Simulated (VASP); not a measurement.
# Mo6Se13 (a cell with a defect) in VASP: a series of runs

Aim: see how the results for Mo6Se13 (a cell with a defect) move with the level of theory and the settings. Levels: PBE, PBE+D3(BJ). Tasks: single point.

Everything below comes from runs of VASP 6.6.1. Logs are shortened: lines on timing, memory, paths and dates and some standing lists are left out, and cuts for length are marked.

**1. The cell of the first run**

The cell holds a defect, 38 atoms: a = 10.197 Å, b = 10.197 Å, c = 10.197 Å, α = 71.91°, β = 71.91°, γ = 71.91°.

**2. Single point, PBE (atoms taken out, then relaxed in part)**

File INCAR:

```
PREC = Accurate ; ENCUT = 520
EDIFF = 1E-6 ; ISMEAR = 0
SIGMA = 0.01 ; LREAL = Auto
LASPH = True ; NELM = 80
ALGO = Normal ; ISIF = 2
LWAVE = False ; LCHARG = False
GGA = PE ; NBANDS = 187
LUSENCCL = False
```

File KPOINTS:

```
Automatic mesh
0
Gamma
  2 2 2
  0.5 0.5 0.5
```

File POSCAR:

```
Mo6Se13
1.0
   -4.9814417626      4.7933945709     -7.4957540085
    6.6419223501      1.9173578284     -7.4957540085
   -1.6604805875     -6.7107523993     -7.4957540085
Mo Se
12 26
Direct
    0.8741574106      0.9479852514      0.1775465696
    0.4095237129      0.5621619542      0.0280035644
    0.1767847135      0.8732010734      0.9495867540
    0.7182258862      0.4871602345      0.7944542929
    0.0237004158      0.4126189490      0.5633698668
    0.6406081391      0.2566874247      0.1025448499
    0.9486986960      0.1790696775      0.8720720400
    0.4835599416      0.7955550447      0.7204061141
    0.2570935062      0.1050214987      0.6374060954
    0.7957406001      0.7152462520      0.4885856888
    0.3347395349      0.3342021386      0.3306308674
    0.5665599602      0.0220214800      0.4109396601
    0.3612693956      0.8997309340      0.5151155494
    0.1301599030      0.2108247953      0.4357319736
    0.6723632568      0.8203473582      0.2840060568
    0.4404878657      0.1283660934      0.2086828776
    0.9762015348      0.7492918997      0.0510573134
    0.2818858197      0.6686214414      0.8262094107
    0.8972111596      0.5146630733      0.3646765151
    0.2108303613      0.4356726980      0.1300476887
    0.7456485527      0.0548520700      0.9768342955
    0.5163905316      0.3614496802      0.8994947066
    0.0548367238      0.9789494042      0.7437507088
    0.5899045549      0.5932982623      0.5943340196
    0.8229881417      0.2841100912      0.6702366854
    0.5101363790      0.0485979174      0.6639825328
    0.2787333829      0.3593538899      0.5843289047
    0.8208923514      0.9689442893      0.4325795367
    0.5885710504      0.2764327093      0.3567772800
    0.1251250806      0.8980248991      0.1996625628
    0.4304827508      0.8171949213      0.9747385052
    0.0458164089      0.6635866191      0.5134095145
    0.3595633606      0.5842779474      0.2789712344
    0.8940433835      0.2031443719      0.1252041064
    0.6646828335      0.5098194910      0.0478895374
    0.2029311262      0.1270325889      0.8918173247
    0.7379711709      0.7413926647      0.7424172043
    0.9713579526      0.4325049220      0.8185289873
```

Potentials or basis: VASP PAW PBE potentials, release 64 (Mo_sv, Se).

Command:

```
> cat potpaw_PBE.64/Mo_sv/POTCAR potpaw_PBE.64/Se/POTCAR > POTCAR
> mpirun -np 1 vasp_std > vasp.out
```

OUTCAR:

```text
PREC = Accurate
   ENCUT = 520
   EDIFF = 1E-6
   ISMEAR = 0
   LREAL = Auto
   LASPH = True
   NELM = 80
   ISIF = 2
   GGA = PE

 ion  position               nearest neighbor table
   1  0.874  0.948  0.178-  17 2.52  30 2.52  21 2.55  34 2.55  28 2.55  15 2.55   3 3.27   7 3.30
                            12 3.33   6 3.34  10 3.36
   2  0.410  0.562  0.028-  20 2.52  33 2.52  22 2.55  35 2.55  31 2.55  18 2.55  11 3.27   6 3.30
                             8 3.33   4 3.34   3 3.36
   3  0.177  0.873  0.950-  30 2.52  17 2.52  18 2.55  31 2.55  23 2.55  36 2.55   1 3.27   7 3.30
                             8 3.31   2 3.36   9 3.36
   4  0.718  0.487  0.794-  22 2.54  37 2.54  35 2.54  25 2.54  38 2.54  24 2.54  10 3.30   5 3.30
                             6 3.32   7 3.32   2 3.34   8 3.34
   5  0.024  0.413  0.563-  19 2.52  32 2.52  25 2.55  38 2.55  27 2.55  14 2.55  10 3.27   4 3.30
                             9 3.33   7 3.34  11 3.36
   6  0.641  0.257  0.103-  21 2.54  29 2.54  34 2.54  22 2.54  35 2.54  16 2.54  11 3.30   2 3.30
                             7 3.32   4 3.32   1 3.34  12 3.34
   7  0.949  0.179  0.872-  25 2.54  36 2.54  38 2.54  21 2.54  34 2.54  23 2.54   3 3.30   1 3.30
                             6 3.32   4 3.32   5 3.34   9 3.34
   8  0.484  0.796  0.720-  24 2.54  18 2.54  31 2.54  26 2.55  37 2.55  13 2.55   3 3.31  12 3.32
                             9 3.32   2 3.33   4 3.34  10 3.36
   9  0.257  0.105  0.637-  23 2.54  14 2.54  27 2.54  26 2.55  36 2.55  13 2.55  11 3.31  12 3.32
[... 19 lines left out ...]
  25  0.823  0.284  0.670-   7 2.54   4 2.54   5 2.55
  26  0.510  0.049  0.664-   8 2.55  12 2.55   9 2.55
  27  0.279  0.359  0.584-   9 2.54  11 2.55   5 2.55
  28  0.821  0.969  0.433-  12 2.54  10 2.55   1 2.55
  29  0.589  0.276  0.357-   6 2.54  12 2.55  11 2.55
  30  0.125  0.898  0.200-   3 2.52   1 2.52
  31  0.430  0.817  0.975-   8 2.54   3 2.55   2 2.55
  32  0.046  0.664  0.513-  10 2.52   5 2.52
  33  0.360  0.584  0.279-  11 2.52   2 2.52
  34  0.894  0.203  0.125-   6 2.54   7 2.54   1 2.55
  35  0.665  0.510  0.048-   4 2.54   6 2.54   2 2.55
  36  0.203  0.127  0.892-   7 2.54   9 2.55   3 2.55
  37  0.738  0.741  0.742-   4 2.54   8 2.55  10 2.55
  38  0.971  0.433  0.819-   7 2.54   4 2.54   5 2.55

  LATTYP: Found a trigonal (rhomboedric) cell.
 ALAT       =    10.1969466853
 COS(alpha) =     0.3105533652

  Lattice vectors:

 A1 = (  -4.9814417626,   4.7933945709,  -7.4957540085)
 A2 = (   6.6419223501,   1.9173578284,  -7.4957540085)
 A3 = (  -1.6604805875,  -6.7107523993,  -7.4957540085)

Analysis of symmetry for initial positions (statically):
=====================================================================
 Subroutine PRICEL returns:
 Original cell was already a primitive cell.

[... 188 lines left out ...]
   EFERMI_NEDOS =   21; number of points for ismear=-14 and -15
   IALGO  =     38    algorithm
   IMIX   =      4    mixing-type and parameters
     AMIX     =   0.40;   BMIX     =  1.00
     AMIX_MAG =   1.60;   BMIX_MAG =  1.00
  volume/ion in A,a.u.               =      24.49       165.28
  Fermi-wavevector in a.u.,A,eV,Ry     =   1.151642  2.176288 18.045128  1.326280
  Thomas-Fermi vector in A             =   2.288298
   LORBIT       =      0    0 simple, 1 ext, 2 COOP (PROOUT), +10 PAW based schemes
   GGA     = PE    functional components
   LHFCALC =     F    Hartree Fock is set to
   AEXX    =    0.0000 exact exchange contribution
   IVDW    =     0    specifies the selected vdW correction
   LEPSILON=     F    determine dielectric tensor
   LRPA    =     F    only Hartree local field effects (RPA)
 non-spin polarized calculation
 Gauss-broadening in eV      SIGMA  =   0.01
  energy-cutoff  :      520.00
  volume of cell :      930.72
 maximum number of plane-waves:     25057
 NGX is ok and might be reduce to    80
   NGX = 37   NGY = 37   NGZ = 37

 number of electron     324.0000005 magnetization

 Free energy of the ion-electron system (eV)
  ---------------------------------------------------
  ext. energy  EPLUGINS =         0.00000000
  ---------------------------------------------------
  free energy    TOTEN  =      -243.10207857 eV

  energy without entropy =     -243.10207840  energy(sigma->0) =     -243.10207848

 E-fermi :   4.4082     XC(G=0):  -9.4250

 val. band max:        4.3768806474   @ k =   0.2500   0.2500   0.2500
 cond. band min:       4.4411084304   @ k =  -0.2500   0.2500   0.2500
 fundamental gap:      0.0642277830
 Fermi energy:         4.4081758304

 k-point     1 :       0.2500    0.2500    0.2500
  band No.  band energies     occupation
      1     -57.0438      2.00000
      2     -57.0410      2.00000
      3     -57.0410      2.00000
      4     -57.0346      2.00000
      5     -57.0346      2.00000
      6     -57.0320      2.00000
[... 166 lines left out ...]
    173       5.8293      0.00000
    174       5.8482      0.00000

 k-point     2 :      -0.2500    0.2500    0.2500
  band No.  band energies     occupation
      1     -57.0436      2.00000
      2     -57.0413      2.00000
      3     -57.0410      2.00000
      4     -57.0346      2.00000
      5     -57.0344      2.00000
      6     -57.0320      2.00000
[... 166 lines left out ...]
    173       5.8345      0.00000
    174       5.8682      0.00000
 [bands above 174 left out]

------------------------ aborting loop because EDIFF is reached ----------------------------------------

  FORCE on cell =-STRESS in cart. coord.  units (eV):
  Direction    XX          YY          ZZ          XY          YZ          ZX
  --------------------------------------------------------------------------------------
  -------------------------------------------------------------------------------------
  Total        2.4303338      2.4303338      0.9374270      0.0000002     -0.0000000      0.0000000
  in kB        4.1836909      4.1836909      1.6137310      0.0000003     -0.0000000      0.0000000
  external PRESSURE =       3.3270376 kB  Pullay stress =       0.0000000 kB

 VOLUME and BASIS-vectors are now :
 -----------------------------------------------------------------------------
  energy-cutoff  :      520.00
  volume of cell :      930.72
      direct lattice vectors                 reciprocal lattice vectors
    -4.981441763  4.793394571 -7.495754008    -0.069488687  0.066865520 -0.044469620
     6.641922350  1.917357828 -7.495754008     0.092651582  0.026746208 -0.044469620
    -1.660480587 -6.710752399 -7.495754008    -0.023162896 -0.093611728 -0.044469620

 POSITION                                       TOTAL-FORCE (eV/Angst)
 -----------------------------------------------------------------------------------
      1.64707      4.81634    -14.98918        -0.017472     -0.008109      0.005538
      1.64732      2.85295     -7.49342         0.015758     -0.011076      0.005538
      3.34232     -3.85080    -14.98830        -0.003031     -0.016317     -0.007464
     -1.66130     -0.95459    -14.99031        -0.006583     -0.001048     -0.001865
      1.68706     -2.87589     -7.49342         0.001713      0.019185      0.005538
     -1.65653      2.87470     -7.49456         0.002384      0.006225     -0.001865
[... 30 lines left out ...]
      0.01534     -0.02328    -16.65392         0.009545      0.001736     -0.026670
     -3.32525     -0.00758    -16.65850        -0.002504      0.000338     -0.029660
 -----------------------------------------------------------------------------------
    total drift:                                0.000020      0.000038      0.019841

  FREE ENERGIE OF THE ION-ELECTRON SYSTEM (eV)
  ---------------------------------------------------
  free  energy   TOTEN  =      -243.1020785655 eV

  energy  without entropy=     -243.1020784043  energy(sigma->0) =     -243.10207848
```

OSZICAR:

```text
N       E                     dE             d eps       ncg     rms          rms(c)
DAV:   1     0.289121571647E+04    0.28912E+04   -0.17269E+05   900   0.158E+03
DAV:   2    -0.665397265312E+01   -0.28979E+04   -0.28283E+04   917   0.370E+02
DAV:   3    -0.246501493995E+03   -0.23985E+03   -0.23389E+03   912   0.874E+01
[... 13 lines left out ...]
DAV:  17    -0.243102064348E+03   -0.24981E-04   -0.69622E-05   968   0.226E-02    0.160E-02
DAV:  18    -0.243102072097E+03   -0.77490E-05   -0.19120E-05   944   0.155E-02    0.869E-03
DAV:  19    -0.243102077503E+03   -0.54059E-05   -0.58269E-06   696   0.691E-03    0.424E-03
DAV:  20    -0.243102078524E+03   -0.10216E-05   -0.19834E-06   632   0.305E-03    0.115E-03
DAV:  21    -0.243102078566E+03   -0.41215E-07   -0.19189E-07   488   0.119E-03
   1 F= -.24310208E+03 E0= -.24310208E+03  d E =-.161167E-06
```

stdout:

```text
Offloading initialized ...    1 GPUs detected
 POSCAR found type information on POSCAR MoSe
 POSCAR found :  2 types and      38 ions
 scaLAPACK will be used selectively (only on CPU)
 LDA part: xc-table for (Slater+PW92), standard interpolation
 POSCAR, INCAR and KPOINTS ok, starting setup
 FFT: planning ... GRIDC
 FFT: planning ... GRID_SOFT
 FFT: planning ... GRID
 WAVECAR not read
 entering main loop
```

It took 2.1 min on 1 × NVIDIA H100 80GB with 1 thread of AMD EPYC 7R13 (Zen 3), shared host; peak memory 1.8 GiB.

Results:

* Free energy: -243.1021 eV
* Pressure: 0.3 GPa
* Largest force: 0.034 eV/Å
* Band gap on the k mesh: 0.06 eV

Forces on the atoms (eV/Å):
```
Mo  -0.017 -0.008  0.006
Mo   0.016 -0.011  0.006
Mo  -0.003 -0.016 -0.007
Mo  -0.007 -0.001 -0.002
Mo   0.002  0.019  0.006
Mo   0.002  0.006 -0.002
Mo   0.004 -0.005 -0.002
Mo  -0.007  0.000  0.001
Mo   0.004 -0.006  0.001
Mo  -0.013  0.011 -0.007
Mo   0.016  0.006 -0.007
Mo   0.003  0.006  0.001
Se   0.000  0.000  0.027
Se   0.004 -0.003  0.030
Se   0.001  0.005  0.030
Se  -0.002 -0.003  0.030
Se   0.002 -0.008  0.027
Se  -0.005 -0.002  0.030
Se  -0.008  0.002  0.027
Se   0.006  0.006  0.027
Se   0.000 -0.006  0.032
Se   0.005  0.003  0.032
Se  -0.001  0.003  0.030
Se   0.004 -0.001  0.030
Se  -0.006  0.003  0.032
Se   0.000  0.000 -0.034
Se  -0.001 -0.003 -0.028
Se   0.004  0.001 -0.028
Se  -0.003 -0.009 -0.027
Se  -0.005  0.000 -0.030
Se  -0.002  0.003 -0.028
Se   0.002  0.004 -0.030
Se   0.002 -0.004 -0.030
Se   0.001 -0.002 -0.030
Se   0.002  0.002 -0.030
Se  -0.006  0.007 -0.027
Se   0.010  0.002 -0.027
Se  -0.003  0.000 -0.030
```

Stress tensor (GPa, compression positive):
```
0.42 0.00 0.00
0.00 0.42 0.00
0.00 0.00 0.16
```

Levels at points of the mesh, in eV from the valence-band top:
```tsv
k point	band 159	band 160	band 161	band 162	band 163	band 164	band 165	band 166
(0.25, 0.25, 0.25)	-0.70	-0.62	-0.05	0.00	0.14	0.16	0.22	1.16
```

Caveat: the cell differs from its parent crystal (atoms taken out, then relaxed in part).

**3. Single point, PBE, collinear spin (atoms taken out, then relaxed in part)**

File INCAR:

```
SYSTEM = Mo6Se13
ALGO = Normal ; EDIFF = 1E-7
ENCUT = 520 ; GGA = PE
ISIF = 2 ; ISMEAR = 0
ISPIN = 2 ; LASPH = .True.
LCHARG = .False. ; LMAXMIX = 4
LORBIT = 11 ; LREAL = Auto
LUSENCCL = .False. ; LWAVE = .False.
MAGMOM = 0 0 0 0 0 0 0 0 0 0 0 0 0 0 0 0 0.333 0 0.333 0.333 0 0 0 0 0 0 0 0 0 0.333 0 0.333 0.333 0 0 0 0 0 ; NBANDS = 191
NELM = 150 ; PREC = Accurate
SIGMA = 0.01
```

KPOINTS is that of step 2.

File POSCAR:

```
Mo6Se13
1.0
   -4.9814417626      4.7933945709     -7.4957540085
    6.6419223501      1.9173578284     -7.4957540085
   -1.6604805875     -6.7107523993     -7.4957540085
Mo Se
12 26
Direct
    0.8721674725      0.9504254057      0.1771561414
    0.4119638673      0.5617715260      0.0260136263
    0.1774967012      0.8753010870      0.9468064408
    0.7173925923      0.4870786303      0.7952865369
    0.0233099875      0.4106290109      0.5658100211
    0.6414403830      0.2558541308      0.1024632457
    0.9486170918      0.1799019215      0.8712387462
    0.4845985216      0.7951207788      0.7198416902
    0.2566592404      0.1044570748      0.6384446755
    0.7929602870      0.7159582396      0.4906857024
    0.3368395485      0.3314218255      0.3313428550
    0.5659955363      0.0230600601      0.4105053942
    0.3614980840      0.8999596224      0.5153442378
    0.1304360964      0.2105717628      0.4360797797
    0.6721102243      0.8206951643      0.2842822502
    0.4407864539      0.1278896110      0.2075455214
    0.9786400327      0.7491149831      0.0542227009
    0.2822336258      0.6688976348      0.8259563782
    0.9003765471      0.5171015711      0.3644995985
    0.2106534447      0.4388380855      0.1324861865
    0.7462892460      0.0545780295      0.9753011329
    0.5161164910      0.3599165176      0.9001353998
    0.0536993676      0.9792479924      0.7432742264
    0.5894280725      0.5921609060      0.5946326078
    0.8214549791      0.2847507844      0.6699626448
    0.5099716805      0.0484332189      0.6638178343
    0.2787971414      0.3588902006      0.5844540540
    0.8204286621      0.9690694386      0.4326432953
    0.5897637703      0.2768240843      0.3565032946
    0.1238233934      0.8941552599      0.1993505366
    0.4306079001      0.8172586799      0.9742748160
    0.0455043828      0.6622849318      0.5095398753
    0.3556937214      0.5839659212      0.2776695472
    0.8953768051      0.2036830707      0.1243511331
    0.6652215323      0.5089665177      0.0492229589
    0.2026571408      0.1282253088      0.8922086997
    0.7383625458      0.7411186793      0.7436099242
    0.9705049792      0.4338383435      0.8190676861
```

Potentials or basis: VASP PAW PBE potentials, release 64 (Mo_sv, Se).

Command:

```
> cat potpaw_PBE.64/Mo_sv/POTCAR potpaw_PBE.64/Se/POTCAR > POTCAR
> mpirun -np 1 vasp_std > vasp.out
```

Run time: 5.5 min. Hardware: 1 × NVIDIA H100 80GB with 1 thread of AMD EPYC 7R13 (Zen 3), shared host; peak memory 2.1 GiB.

It converged, with:

```yaml
Free_energy: -243.0439 eV
Pressure: 0.4 GPa
Largest_force: 0.199 eV/Å
Band_gap_on_the_k_mesh: zero (filled and empty bands touch)
Net_moment: 0.00 μB per cell
Valence_electrons_inside_the_program's_atomic_spheres: Mo 12.35, 12.38, 12.37 (each value once); Se 3.86, 3.85, 3.81 (each value once)
```

Forces on the atoms (eV/Å):
```
Mo  -0.188  0.005 -0.001
Mo   0.090 -0.166 -0.001
Mo  -0.099 -0.157  0.002
Mo  -0.029  0.044 -0.002
Mo   0.098  0.161 -0.001
Mo   0.053  0.003 -0.002
Mo  -0.024 -0.047 -0.002
Mo   0.012 -0.027  0.002
Mo   0.018  0.024  0.002
Mo  -0.086  0.164  0.002
Mo   0.185 -0.008  0.002
Mo  -0.029  0.004  0.002
Se   0.000  0.000  0.069
Se  -0.007 -0.008  0.066
Se   0.011 -0.002  0.066
Se  -0.024 -0.014  0.023
Se   0.061  0.041  0.184
Se  -0.003  0.010  0.066
Se   0.005 -0.074  0.184
Se  -0.066  0.032  0.184
Se   0.022 -0.023  0.010
Se   0.009  0.031  0.010
Se   0.000  0.028  0.023
Se   0.024 -0.014  0.023
Se  -0.031 -0.007  0.010
Se   0.000  0.000 -0.065
Se  -0.010 -0.010 -0.065
Se   0.014 -0.004 -0.065
Se  -0.026 -0.009 -0.028
Se   0.063  0.046 -0.183
Se  -0.003  0.014 -0.065
Se   0.008 -0.078 -0.183
Se  -0.071  0.032 -0.183
Se   0.021 -0.023 -0.007
Se   0.009  0.030 -0.007
Se   0.005  0.027 -0.028
Se   0.021 -0.018 -0.028
Se  -0.030 -0.007 -0.007
```

Levels at points of the mesh, in eV from the Fermi level:
Spin up:
```csv
k point,band 158,band 159,band 160,band 161,band 162,band 163,band 164,band 165
"(0.25, 0.25, 0.25)",-0.73,-0.70,-0.70,-0.04,0.01,0.06,0.08,0.16
```
Spin down:
```
           k point  band 157  band 158  band 159  band 160  band 161  band 162  band 163  band 164  band 165  band 166
(0.25, 0.25, 0.25)     -0.75     -0.73     -0.70     -0.70     -0.04      0.01      0.06      0.08      0.16      1.12
```

Caveat: the cell differs from its parent crystal (atoms taken out, then relaxed in part).

(Continued in part 2 of 3.)

The gap in the log of VASP goes by the Fermi energy; the results here count the filled bands.